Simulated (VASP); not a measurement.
# BeTe (Imm2) in VASP: relaxation of the atoms with PBEsol

Aim: the relaxation of the atoms of BeTe with PBEsol.

Program: VASP 6.6.1. These are calculated values, not measurements. Logs are shortened: lines on timing, memory, paths and dates and some standing lists are left out, and cuts for length are marked.

## (1) The cell of the first run

The structure is orthorhombic, space group Imm2 (No. 44). Conventional cell: a = 3.924 Å, b = 3.964 Å, c = 5.627 Å, α = 90.00°, β = 90.00°, γ = 90.00°. Be (site symmetry mm2) has 4 Te at 2.42 to 2.43 Å within 3.2 Å. Within 3.2 Å of Te (site symmetry mm2) lie 4 Be at 2.42 to 2.43 Å.

## (2) Relaxation of the atoms, PBEsol (strained cell)

Contents of INCAR:

```
SYSTEM = BeTe
PREC = Accurate
ENCUT = 520
EDIFF = 1E-7
ISMEAR = 0
SIGMA = 0.02
LREAL = .FALSE.
LASPH = .TRUE.
NELM = 120
ALGO = Normal
ISIF = 2
LWAVE = .FALSE.
LCHARG = .FALSE.
GGA = PS
IBRION = 2
NSW = 60
EDIFFG = -0.002
GGA_COMPAT = .FALSE.
NELMIN = 4
```

Contents of KPOINTS:

```
Automatic mesh
0
G
  8 8 8
  0 0 0
```

Contents of POSCAR:

```
BeTe
1.0
   -0.0143630079      2.7888849039      2.8132786812
    2.7888849039     -0.0143630079      2.8132786812
    2.7745218960      2.7745218960      0.0000000000
Be Te
1 1
Direct
   -0.0006744799     -0.0006744799      0.0006744799
    0.2506744799      0.2506744799      0.2493255201
```

Potentials or basis: VASP PAW PBE potentials, release 64 (Be, Te).

Started as:

```sh
$ cat potpaw_PBE.64/Be/POTCAR potpaw_PBE.64/Te/POTCAR > POTCAR
$ mpirun -np 1 vasp_std > vasp.out
```

OUTCAR:

```text
SYSTEM = BeTe
   PREC = Accurate
   ENCUT = 520
   EDIFF = 1E-7
   ISMEAR = 0
   LREAL = .FALSE.
   LASPH = .TRUE.
   NELM = 120
   ISIF = 2
   GGA = PS
   IBRION = 2
   NSW = 60
   EDIFFG = -0.002
   NELMIN = 4

 ion  position               nearest neighbor table
   1  0.999  0.999  0.001-   2 2.42   2 2.42   2 2.43   2 2.43
   2  0.251  0.251  0.249-   1 2.42   1 2.42   1 2.43   1 2.43

  LATTYP: Found a body centered orthorhombic cell.
 ALAT       =     3.9237664944
 B/A-ratio  =     1.0103535012
 C/A-ratio  =     1.4339684511

  Lattice vectors:

 A1 = (   0.0143630079,  -2.7888849039,  -2.8132786812)
 A2 = (  -0.0143630079,   2.7888849039,  -2.8132786812)
 A3 = (   2.7888849039,  -0.0143630079,   2.8132786812)

Analysis of symmetry for initial positions (statically):
=====================================================================
 Subroutine PRICEL returns:
 Original cell was already a primitive cell.

 Routine SETGRP: Setting up the symmetry group for a
 body centered orthorhombic supercell.

 Subroutine GETGRP returns: Found  4 space group operations
 (whereof  4 operations were pure point group operations)
 out of a pool of  8 trial point group operations.

The static configuration has the point symmetry C_2v.

Analysis of symmetry for dynamics (positions and initial velocities):
=====================================================================
 Subroutine PRICEL returns:
 Original cell was already a primitive cell.

 Routine SETGRP: Setting up the symmetry group for a
 body centered orthorhombic supercell.

 Subroutine GETGRP returns: Found  4 space group operations
 (whereof  4 operations were pure point group operations)
 out of a pool of  8 trial point group operations.

The dynamic configuration has the point symmetry C_2v.

 Subroutine INISYM returns: Found  4 space group operations
 (whereof  4 operations are pure point group operations),
 and found     1 'primitive' translations

----------------------------------------------------------------------------------------

                                     Primitive cell

  volume of cell :      43.7615

  direct lattice vectors                    reciprocal lattice vectors
    -0.014363008  2.788884904  2.813278681    -0.178364531  0.178364531  0.177728571
     2.788884904 -0.014363008  2.813278681     0.178364531 -0.178364531  0.177728571
     2.774521896  2.774521896  0.000000000     0.180211229  0.180211229 -0.177728571

  length of vectors
     3.961391453  3.961391453  3.923766494     0.308569696  0.308569696  0.310708254

  position of ions in fractional coordinates (direct lattice)
     0.999325520  0.999325520  0.000674480
     0.250674480  0.250674480  0.249325520

  ion indices of the primitive-cell ions
   primitive index   ion index
                 1           1
                 2           2

----------------------------------------------------------------------------------------

 KPOINTS: Automatic mesh

Automatic generation of k-mesh.
 Grid dimensions read from file:
 generate k-points for:    8    8    8

 Generating k-lattice:

  Cartesian coordinates                     Fractional coordinates (reciprocal lattice)
    -0.022295566  0.022295566  0.022216071     0.125000000  0.000000000  0.000000000
     0.022295566 -0.022295566  0.022216071     0.000000000  0.125000000  0.000000000
     0.022526404  0.022526404 -0.022216071     0.000000000  0.000000000  0.125000000

  Length of vectors
     0.038571212  0.038571212  0.038838532

  Shift w.r.t. Gamma in fractional coordinates (k-lattice)
     0.000000000  0.000000000  0.000000000

 Subroutine IBZKPT returns following result:
 ===========================================

 Found     95 irreducible k-points:

 Following reciprocal coordinates:
            Coordinates               Weight
  0.000000  0.000000  0.000000      1.000000
  0.125000  0.000000  0.000000      4.000000
  0.250000  0.000000  0.000000      4.000000
  0.375000 -0.000000  0.000000      4.000000
  0.500000  0.000000  0.000000      2.000000
  0.125000  0.125000  0.000000      2.000000
[... 16 lines left out ...]
  0.125000 -0.000000  0.125000      4.000000
  0.250000  0.000000  0.125000      8.000000
 [... further k-points ...]
   k-points           NKPTS =     95   k-points in BZ     NKDIM =     95   number of bands    NBANDS=      8
   number of dos      NEDOS =    301   number of ions     NIONS =      2
   total plane-waves  NPLWV =  27000
   dimension x,y,z NGX =    30 NGY =   30 NGZ =   30
   dimension x,y,z NGXF=    60 NGYF=   60 NGZF=   60
   ions per type =               1   1
   NGX,Y,Z   is equivalent  to a cutoff of  12.59, 12.59, 12.71 a.u.
   NGXF,Y,Z  is equivalent  to a cutoff of  25.18, 25.18, 25.42 a.u.
 SYSTEM =  BeTe
   PREC   = accura    normal or accurate (medium, high low for compatibility)
   ISTART =      0    job   : 0-new  1-cont  2-samecut
   ICHARG =      2    charge: 1-file 2-atom 10-const
   ISPIN  =      1    spin polarized calculation?
   LNONCOLLINEAR =      F non collinear calculations
   LSORBIT =      F    spin-orbit coupling
   LASPH  =      T    aspherical Exc in radial PAW
   ENCUT  =  520.0 eV  38.22 Ry    6.18 a.u.   7.37  7.37  7.30*2*pi/ulx,y,z
   NELM   =    120;   NELMIN=  4; NELMDL= -5     # of ELM steps
   EDIFF  = 0.1E-06   stopping-criterion for ELM
   LREAL  =      F    real-space projection
   EDIFFG = -.2E-02   stopping-criterion for IOM
   NSW    =     60    number of steps for IOM
   IBRION =      2    ionic relax: 0-MD 1-quasi-New 2-CG
   NFREE  =      1    steps in history (QN), initial steepest desc. (CG)
   ISIF   =      2    stress and relaxation
   ISYM   =      2    0-nonsym 1-usesym 2-fastsym
   POTIM  = 0.5000    time-step for ionic-motion
   TEBEG  =    0.0;   TEEND  =   0.0 temperature during run
   PSTRESS=    0.0 pullay stress
   NELECT =       8.0000    total number of electrons
   NUPDOWN=      -1.0000    fix difference up-down
   EMIN   =  10.00;   EMAX   =-10.00  energy-range for DOS
   EFERMI =   0.00;   METHOD = LEGACY
   ISMEAR =     0;   SIGMA  =   0.02  broadening in eV -4-tet -1-fermi 0-gaus
   EFERMI_NEDOS =   21; number of points for ismear=-14 and -15
   IALGO  =     38    algorithm
   IMIX   =      4    mixing-type and parameters
     AMIX     =   0.40;   BMIX     =  1.00
     AMIX_MAG =   1.60;   BMIX_MAG =  1.00
  volume/ion in A,a.u.               =      21.88       147.66
  Fermi-wavevector in a.u.,A,eV,Ry     =   0.929125  1.755791 11.745539  0.863273
  Thomas-Fermi vector in A             =   2.055374
   LORBIT       =      0    0 simple, 1 ext, 2 COOP (PROOUT), +10 PAW based schemes
   GGA     = PS    functional components
   LHFCALC =     F    Hartree Fock is set to
   AEXX    =    0.0000 exact exchange contribution
   IVDW    =     0    specifies the selected vdW correction
   LEPSILON=     F    determine dielectric tensor
   LRPA    =     F    only Hartree local field effects (RPA)
 conjugate gradient relaxation of ions
 non-spin polarized calculation
 Gauss-broadening in eV      SIGMA  =   0.02
  energy-cutoff  :      520.00
  volume of cell :       43.76
 maximum number of plane-waves:      1219
 NGX is ok and might be reduce to    30
   NGX = 15   NGY = 15   NGZ = 15

 number of electron       8.0000000 magnetization

 Free energy of the ion-electron system (eV)
  ---------------------------------------------------
  ext. energy  EPLUGINS =         0.00000000
  ---------------------------------------------------
  free energy    TOTEN  =        -8.21396255 eV

  energy without entropy =       -8.21396255  energy(sigma->0) =       -8.21396255

 E-fermi :   5.4057     XC(G=0):  -9.2820

 val. band max:        5.2946570097   @ k =   0.0000   0.0000   0.0000
 cond. band min:       7.0163292779   @ k =   0.5000  -0.0000   0.5000
 fundamental gap:      1.7216722682
 Fermi energy:         5.4057081634

 k-point     1 :       0.0000    0.0000    0.0000
  band No.  band energies     occupation
      1      -7.2355      2.00000
      2       5.1998      2.00000
      3       5.2047      2.00000
      4       5.2947      2.00000
      5       8.7597      0.00000
      6       8.8058      0.00000
      7       8.8599      0.00000
      8       9.1340      0.00000

 k-point     2 :       0.1250    0.0000    0.0000
  band No.  band energies     occupation
      1      -7.0847      2.00000
      2       3.8461      2.00000
      3       4.9584      2.00000
      4       5.0542      2.00000
      5       8.7803      0.00000
      6       9.1630      0.00000
      7       9.2101      0.00000
      8      10.3765      0.00000

 k-point     3 :       0.2500    0.0000    0.0000
  band No.  band energies     occupation
      1      -6.6676      2.00000
      2       1.7947      2.00000
      3       4.5075      2.00000
      4       4.6086      2.00000
      5       8.5805      0.00000
      6       9.6867      0.00000
      7       9.7483      0.00000
      8      12.2999      0.00000

 k-point     4 :       0.3750   -0.0000    0.0000
  band No.  band energies     occupation
      1      -6.1340      2.00000
      2       0.1749      2.00000
      3       4.1620      2.00000
      4       4.2677      2.00000
      5       8.4162      0.00000
      6       9.8013      0.00000
      7       9.8815      0.00000
      8      12.9840      0.00000

 k-point     5 :       0.5000    0.0000    0.0000
  band No.  band energies     occupation
      1      -5.8536      2.00000
      2      -0.4784      2.00000
      3       4.0382      2.00000
      4       4.1455      2.00000
      5       8.3575      0.00000
      6       9.7628      0.00000
      7       9.8492      0.00000
      8      12.9206      0.00000

 k-point     6 :       0.1250    0.1250    0.0000
  band No.  band energies     occupation
      1      -7.0345      2.00000
      2       4.0847      2.00000
      3       4.5143      2.00000
      4       4.6176      2.00000
      5       8.4244      0.00000
      6       9.7621      0.00000
      7       9.8370      0.00000
      8      10.1364      0.00000

 k-point     7 :       0.2500    0.1250    0.0000
  band No.  band energies     occupation
      1      -6.7044      2.00000
      2       2.4084      2.00000
      3       4.1254      2.00000
      4       4.1975      2.00000
      5       8.5632      0.00000
      6       9.7838      0.00000
      7      10.5867      0.00000
      8      10.9814      0.00000
[... 133 lines left out ...]
 k-point    20 :      -0.3750    0.3750    0.0000
  band No.  band energies     occupation
      1      -5.3694      2.00000
      2       0.3388      2.00000
      3       1.1851      2.00000
      4       3.0218      2.00000
      5       7.9309      0.00000
      6      10.4076      0.00000
      7      13.1785      0.00000
      8      13.5290      0.00000

 k-point    21 :       0.5000    0.5000    0.0000
  band No.  band energies     occupation
      1      -5.3470      2.00000
      2      -0.0391      2.00000
      3       2.4773      2.00000
      4       2.6013      2.00000
      5       7.0704      0.00000
      6       7.8734      0.00000
      7      15.0338      0.00000
      8      15.0898      0.00000

 k-point    22 :       0.0000    0.0000    0.1250
  band No.  band energies     occupation
      1      -7.0813      2.00000
      2       3.9083      2.00000
      3       4.9638      2.00000
      4       4.9762      2.00000
      5       8.7367      0.00000
      6       9.1207      0.00000
      7       9.1933      0.00000
      8      10.4520      0.00000

 k-point    23 :       0.1250   -0.0000    0.1250
  band No.  band energies     occupation
      1      -7.0307      2.00000
      2       4.1250      2.00000
      3       4.5162      2.00000
      4       4.5521      2.00000
      5       8.3988      0.00000
      6       9.7707      0.00000
      7       9.8277      0.00000
      8      10.1570      0.00000

 k-point    24 :       0.2500    0.0000    0.1250
  band No.  band energies     occupation
      1      -6.7002      2.00000
      2       2.4210      2.00000
      3       4.0327      2.00000
      4       4.2429      2.00000
      5       8.5247      0.00000
      6       9.8781      0.00000
      7      10.5610      0.00000
      8      11.0255      0.00000

 [... further k-points ...]

------------------------ aborting loop because EDIFF is reached ----------------------------------------

  FORCE on cell =-STRESS in cart. coord.  units (eV):
  Direction    XX          YY          ZZ          XY          YZ          ZX
  --------------------------------------------------------------------------------------
  -------------------------------------------------------------------------------------
  Total        0.2159764      0.2159764      0.0691034      0.1462024      0.0000000      0.0000000
  in kB        7.9072313      7.9072313      2.5299837      5.3526956      0.0000000      0.0000000
  external PRESSURE =       6.1148154 kB  Pullay stress =       0.0000000 kB

 VOLUME and BASIS-vectors are now :
 -----------------------------------------------------------------------------
  energy-cutoff  :      520.00
  volume of cell :       43.76
      direct lattice vectors                 reciprocal lattice vectors
    -0.014363008  2.788884904  2.813278681    -0.178364531  0.178364531  0.177728571
     2.788884904 -0.014363008  2.813278681     0.178364531 -0.178364531  0.177728571
     2.774521896  2.774521896  0.000000000     0.180211229  0.180211229 -0.177728571

 POSITION                                       TOTAL-FORCE (eV/Angst)
 -----------------------------------------------------------------------------------
      2.77452      2.77452      5.62276        -0.000000     -0.000000     -0.000368
      1.38726      1.38726      1.41043         0.000000      0.000000      0.000368
 -----------------------------------------------------------------------------------
    total drift:                                0.000000      0.000000     -0.000232

  FREE ENERGIE OF THE ION-ELECTRON SYSTEM (eV)
  ---------------------------------------------------
  free  energy   TOTEN  =        -8.2139625520 eV

  energy  without entropy=       -8.2139625520  energy(sigma->0) =       -8.21396255

 reached required accuracy - stopping structural energy minimisation
```

Run time: 47 s. Hardware: 1 thread of Oxide Virtual Turin-like, shared host; peak memory 0.16 GiB.

What came out:

* Free energy: -8.2140 eV
* Pressure after relaxing: 0.6 GPa
* Band gap on the k mesh: 1.72 eV (least direct gap 3.46 eV)

Stress tensor (GPa, compression positive):
```
0.79 0.54 0.00
0.54 0.79 0.00
0.00 0.00 0.25
```

Final structure:
```
Be Te
1.0
    -0.01436    2.78888    2.81328
     2.78888   -0.01436    2.81328
     2.77452    2.77452    0.00000
Be Te
1 1
Direct
  0.99933 0.99933 0.00067
  0.25067 0.25067 0.24933
```

Caveat: the cell differs from its parent crystal (strained cell); the PAW data sets were made with another functional, which shifts forces and pressure a little; spin-orbit coupling is left out, which moves the levels of the heavy elements. A k mesh can miss the band edges.
